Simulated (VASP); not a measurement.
# PbC2 (I4/mmm) in VASP: vibrations by perturbation theory with LDA

Aim: the vibrations by perturbation theory of PbC2 with LDA.

All numbers are computed with VASP 6.6.1; they aren't measurements. Logs are shortened: lines on timing, memory, paths and dates and some standing lists are left out, and cuts for length are marked.

### Step 1. The cell of the first run

Symmetry: I4/mmm, No. 139, tetragonal system. Conventional cell: a = 3.707 Å, b = 3.707 Å, c = 6.309 Å, α = 90.00°, β = 90.00°, γ = 90.00°. Within 3.3 Å of Pb (site symmetry 4/mmm) lie 10 C at 2.53 to 2.69 Å. Within 1.7 Å of C (site symmetry 4mm) lie 1 C at 1.25 Å.

### Step 2. Vibrations by perturbation theory, LDA

Input file INCAR:

```
SYSTEM = PbC2
ALGO     = Normal         ! electronic algorithm
EDIFF    = 1E-8           ! SCF threshold, eV
ENCUT    = 520            ! plane-wave cutoff, eV
IBRION   = 8              ! ionic algorithm
ISIF     = 2              ! what is computed and relaxed
ISMEAR   = 0              ! smearing method
LASPH    = .TRUE.         ! aspherical terms in the spheres
LCHARG   = .FALSE.        ! write CHGCAR
LREAL    = .FALSE.        ! projectors in reciprocal space
LWAVE    = .FALSE.        ! write WAVECAR
NBANDS   = 18             ! bands
NELM     = 60             ! most SCF steps
NSW      = 1              ! ionic steps
PREC     = Accurate       ! precision mode
SIGMA    = 0.01           ! smearing width, eV
```

Input file KPOINTS:

```
k-points
0
G
  10 10 10
  0 0 0
```

Input file POSCAR:

```
PbC2
1.0
   -1.8532823645      1.8532823645      3.1546727212
    1.8532823645     -1.8532823645      3.1546727212
    1.8532823645      1.8532823645     -3.1546727212
Pb C
1 2
Direct
    0.0000000000      0.0000000000      0.0000000000
    0.5990678318      0.5990678318      0.0000000000
    0.4009321682      0.4009321682      0.0000000000
```

Potentials or basis: VASP PAW LDA potentials, release 64 (Pb_d, C).

Started as:

```console
cat potpaw_LDA.64/Pb_d/POTCAR potpaw_LDA.64/C/POTCAR > POTCAR
mpirun -np 1 vasp_std > vasp.out
```

OUTCAR:

```text
SYSTEM = PbC2
   EDIFF = 1E-8
   ENCUT = 520
   IBRION = 8
   ISIF = 2
   ISMEAR = 0
   LASPH = .TRUE.
   LREAL = .FALSE.
   NELM = 60
   NSW = 1
   PREC = Accurate

 ion  position               nearest neighbor table
   1  0.000  0.000  0.000-   2 2.53   3 2.53   2 2.69   3 2.69   2 2.69   2 2.69   2 2.69   3 2.69
                             3 2.69   3 2.69
   2  0.599  0.599  0.000-   3 1.25   1 2.53   1 2.69   1 2.69   1 2.69   1 2.69
   3  0.401  0.401  0.000-   2 1.25   1 2.53   1 2.69   1 2.69   1 2.69   1 2.69

  LATTYP: Found a body centered tetragonal cell.
 ALAT       =     3.7065647290
 C/A-ratio  =     1.7022083529

  Lattice vectors:

 A1 = (  -1.8532823645,   1.8532823645,   3.1546727212)
 A2 = (   1.8532823645,  -1.8532823645,   3.1546727212)
 A3 = (   1.8532823645,   1.8532823645,  -3.1546727212)

Analysis of symmetry for initial positions (statically):
=====================================================================
 Subroutine PRICEL returns:
 Original cell was already a primitive cell.

 Routine SETGRP: Setting up the symmetry group for a
 body centered tetragonal supercell.

 Subroutine GETGRP returns: Found 16 space group operations
 (whereof 16 operations were pure point group operations)
 out of a pool of 16 trial point group operations.

The static configuration has the point symmetry D_4h.

Analysis of symmetry for dynamics (positions and initial velocities):
=====================================================================
 Subroutine PRICEL returns:
 Original cell was already a primitive cell.

 Routine SETGRP: Setting up the symmetry group for a
 body centered tetragonal supercell.

 Subroutine GETGRP returns: Found 16 space group operations
 (whereof 16 operations were pure point group operations)
 out of a pool of 16 trial point group operations.

The dynamic configuration has the point symmetry D_4h.

 Subroutine INISYM returns: Found 16 space group operations
 (whereof 16 operations are pure point group operations),
 and found     1 'primitive' translations

----------------------------------------------------------------------------------------

                                     Primitive cell

  volume of cell :      43.3409

  direct lattice vectors                    reciprocal lattice vectors
    -1.853282365  1.853282365  3.154672721     0.000000000  0.269791592  0.158495047
     1.853282365 -1.853282365  3.154672721     0.269791592  0.000000000  0.158495047
     1.853282365  1.853282365 -3.154672721     0.269791592  0.269791592  0.000000000

  length of vectors
     4.101374285  4.101374285  4.101374285     0.312902833  0.312902833  0.381542929

  position of ions in fractional coordinates (direct lattice)
     0.000000000  0.000000000  0.000000000
     0.599067832  0.599067832  0.000000000
     0.400932168  0.400932168  0.000000000

  ion indices of the primitive-cell ions
   primitive index   ion index
                 1           1
                 2           2
                 3           3

----------------------------------------------------------------------------------------

 KPOINTS: k-points

Automatic generation of k-mesh.
 Grid dimensions read from file:
 generate k-points for:   10   10   10

 Generating k-lattice:

  Cartesian coordinates                     Fractional coordinates (reciprocal lattice)
     0.000000000  0.026979159  0.015849505     0.100000000  0.000000000  0.000000000
     0.026979159  0.000000000  0.015849505     0.000000000  0.100000000  0.000000000
     0.026979159  0.026979159  0.000000000     0.000000000  0.000000000  0.100000000

  Length of vectors
     0.031290283  0.031290283  0.038154293

  Shift w.r.t. Gamma in fractional coordinates (k-lattice)
     0.000000000  0.000000000  0.000000000

 Subroutine IBZKPT returns following result:
[... 55 lines left out ...]
   ISIF   =      2    stress and relaxation
   ISYM   =      2    0-nonsym 1-usesym 2-fastsym
   POTIM  = 0.5000    time-step for ionic-motion
   TEBEG  =    0.0;   TEEND  =   0.0 temperature during run
   PSTRESS=    0.0 pullay stress
   NELECT =      22.0000    total number of electrons
   NUPDOWN=      -1.0000    fix difference up-down
   EMIN   =  10.00;   EMAX   =-10.00  energy-range for DOS
   EFERMI =   0.00;   METHOD = LEGACY
   ISMEAR =     0;   SIGMA  =   0.01  broadening in eV -4-tet -1-fermi 0-gaus
   EFERMI_NEDOS =   21; number of points for ismear=-14 and -15
   IALGO  =     38    algorithm
   IMIX   =      4    mixing-type and parameters
     AMIX     =   0.40;   BMIX     =  1.00
     AMIX_MAG =   1.60;   BMIX_MAG =  1.00
  volume/ion in A,a.u.               =      14.45        97.49
  Fermi-wavevector in a.u.,A,eV,Ry     =   1.305920  2.467831 23.203742  1.705427
  Thomas-Fermi vector in A             =   2.436757
   LORBIT       =      0    0 simple, 1 ext, 2 COOP (PROOUT), +10 PAW based schemes
   GGA     = CA    functional components
   LHFCALC =     F    Hartree Fock is set to
   AEXX    =    0.0000 exact exchange contribution
   IVDW    =     0    specifies the selected vdW correction
   LEPSILON=     F    determine dielectric tensor
   LRPA    =     F    only Hartree local field effects (RPA)
 non-spin polarized calculation
 Gauss-broadening in eV      SIGMA  =   0.01
  energy-cutoff  :      520.00
  volume of cell :       43.34
 maximum number of plane-waves:      1187
   NGX = 15   NGY = 15   NGZ = 15

--------------------------------------- Ionic step        1  -------------------------------------------

 number of electron      22.0000002 magnetization

 Free energy of the ion-electron system (eV)
  ---------------------------------------------------
  ext. energy  EPLUGINS =         0.00000000
  ---------------------------------------------------
  free energy    TOTEN  =       -19.80355878 eV

  energy without entropy =      -19.80355878  energy(sigma->0) =      -19.80355878

 E-fermi :   7.5010     XC(G=0): -11.1785

 val. band max:        7.3983046668   @ k =  -0.1000   0.1000   0.1000
 cond. band min:       7.5410404426   @ k =   0.5000   0.5000   0.0000
 fundamental gap:      0.1427357758
 Fermi energy:         7.5009546004

 k-point     1 :       0.0000    0.0000    0.0000
  band No.  band energies     occupation
      1      -9.7278      2.00000
      2      -9.6273      2.00000
      3      -9.4924      2.00000
      4      -9.4475      2.00000
      5      -9.4475      2.00000
      6      -8.8898      2.00000
[... 481 lines left out ...]
      5      -9.4000      2.00000
      6      -7.2461      2.00000
[... 10 lines left out ...]
     17      18.6997      0.00000
     18      19.5656      0.00000

 [... further k-points ...]

------------------------ aborting loop because EDIFF is reached ----------------------------------------

  FORCE on cell =-STRESS in cart. coord.  units (eV):
  Direction    XX          YY          ZZ          XY          YZ          ZX
  --------------------------------------------------------------------------------------
  -------------------------------------------------------------------------------------
  Total        5.4804553      5.4804553      5.5952480      0.0000000     -0.0000000      0.0000000
  in kB      202.5954728    202.5954728    206.8390033      0.0000000     -0.0000000      0.0000000
  external PRESSURE =     204.0099830 kB  Pullay stress =       0.0000000 kB

 VOLUME and BASIS-vectors are now :
 -----------------------------------------------------------------------------
  energy-cutoff  :      520.00
  volume of cell :       43.34
      direct lattice vectors                 reciprocal lattice vectors
    -1.853282365  1.853282365  3.154672721     0.000000000  0.269791592  0.158495047
     1.853282365 -1.853282365  3.154672721     0.269791592  0.000000000  0.158495047
     1.853282365  1.853282365 -3.154672721     0.269791592  0.269791592  0.000000000

 POSITION                                       TOTAL-FORCE (eV/Angst)
 -----------------------------------------------------------------------------------
      0.00000      0.00000      0.00000         0.000000      0.000000     -0.000000
      0.00000      0.00000      3.77973         0.000000      0.000000      0.104824
      0.00000      0.00000      2.52962        -0.000000     -0.000000     -0.104824
 -----------------------------------------------------------------------------------
    total drift:                                0.000000      0.000000      0.000000

  FREE ENERGIE OF THE ION-ELECTRON SYSTEM (eV)
  ---------------------------------------------------
  free  energy   TOTEN  =       -19.8035587832 eV

  energy  without entropy=      -19.8035587832  energy(sigma->0) =      -19.80355878

[... ionic steps 2 to 3 ...]

--------------------------------------- Ionic step        4  -------------------------------------------

------------------------ aborting loop because EDIFF is reached ----------------------------------------
[... 11 lines left out ...]
[... ionic steps 8 to 8 ...]

--------------------------------------- Ionic step        9  -------------------------------------------

 Free energy of the ion-electron system (eV)
  ---------------------------------------------------
  ---------------------------------------------------
  free energy    TOTEN  =        -0.13759407 eV

  energy without entropy =       -0.13759407

------------------------ aborting loop because EDIFF is reached ----------------------------------------

 INTERNAL STRAIN TENSOR  FOR ION    2  DIRECTION 3   (eV/Angst):
 -----------------------------------------------------------------------------
    -0.48708  0.00000  0.00000
     0.00000 -0.48708 -0.00000
     0.00000  0.00000-82.83687

 INTERNAL STRAIN TENSOR FOR ION    3 for displacements in x,y,z  (eV/Angst):
          X           Y           Z          XY          YZ          ZX
  --------------------------------------------------------------------------------
  x     0.00000     0.00000     0.00000     0.00000     0.00000    -2.18065
  y     0.00000     0.00000     0.00000     0.00000    -2.53081     0.00000
  z     0.48708     0.48708    82.83687     0.00000     0.00000     0.00000

 SECOND DERIVATIVES (NOT SYMMETRIZED)
 ------------------------------------
               1X          1Y          1Z          2X          2Y          2Z          3X          3Y          3Z
  1X    -4.453899    0.000000    0.000000    2.226949    0.000000    0.000000    2.226949    0.000000    0.000000
  1Y     0.000000   -4.453899    0.000000    0.000000    2.226949    0.000000    0.000000    2.226949    0.000000
  1Z     0.000000   -0.000000   -3.094837    0.000000    0.000000    1.547419    0.000000    0.000000    1.547419
  2X     2.220266   -0.000000    0.000000   -0.071549    0.000000    0.000000   -2.148718    0.000000    0.000000
  2Y     0.000000    2.220266   -0.000000    0.000000   -0.071549    0.000000    0.000000   -2.148718    0.000000
  2Z     0.000000    0.000000    1.545139    0.000000    0.000000  -81.100722    0.000000   -0.000000   79.555583
  3X     2.220266   -0.000000    0.000000   -2.148718    0.000000    0.000000   -0.071549    0.000000    0.000000
  3Y     0.000000    2.220266   -0.000000    0.000000   -2.148718    0.000000    0.000000   -0.071549    0.000000
  3Z     0.000000    0.000000    1.545139    0.000000   -0.000000   79.555583    0.000000    0.000000  -81.100722

 Eigenvectors and eigenvalues of the dynamical matrix
 ----------------------------------------------------

   1 f  =   57.175508 THz   359.244309 2PiTHz 1907.169646 cm-1   236.458793 meV
             X         Y         Z           dx          dy          dz
      0.000000  0.000000  0.000000    -0.000000    0.000000   -0.000000
      0.000000  0.000000  3.779726     0.000000   -0.000000   -0.707107
      0.000000  0.000000  2.529620     0.000000   -0.000000    0.707107
[... 43 lines left out ...]
   9 f/i=    6.501253 THz    40.848578 2PiTHz  216.858464 cm-1    26.887011 meV
             X         Y         Z           dx          dy          dz
      0.000000  0.000000  0.000000    -0.000000   -0.000000   -0.000000
      0.000000  0.000000  3.779726     0.707107    0.000347    0.000000
      0.000000  0.000000  2.529620    -0.707107   -0.000347    0.000000

--------------------------------------------------------------------------------------------------------

 ELASTIC MODULI CONTR FROM IONIC RELAXATION (kBar)
 Direction    XX          YY          ZZ          XY          YZ          ZX
 --------------------------------------------------------------------------------
 XX          -0.1092     -0.1092    -18.5684      0.0000      0.0000      0.0000
 YY          -0.1092     -0.1092    -18.5684      0.0000      0.0000      0.0000
 ZZ         -18.5684    -18.5684  -3157.8589      0.0000      0.0000      0.0000
 XY           0.0000      0.0000      0.0000      0.0000      0.0000      0.0000
 YZ           0.0000      0.0000      0.0000      0.0000      0.0000     -0.0000
 ZX           0.0000      0.0000      0.0000      0.0000     -0.0000      0.0000
 --------------------------------------------------------------------------------
```

Run time: 10 min. Hardware: 1 thread of Intel Xeon Platinum 8259CL at 2.50GHz (Skylake/Cascade Lake), shared host; peak memory 0.66 GiB.

Results:

* Highest phonon frequency at Γ: 1907 cm⁻¹
* Most unstable mode: 217i cm⁻¹

Phonon frequencies in cm⁻¹ (negative: imaginary):
```
              q point                       frequencies
(0.000, 0.000, 0.000)  -217 -217 0 0 0 198 237 237 1907
```

Caveat: the cell stands under pressure or tension, which shifts response properties; some modes are imaginary; spin-orbit coupling is left out, which moves the levels of the heavy elements.
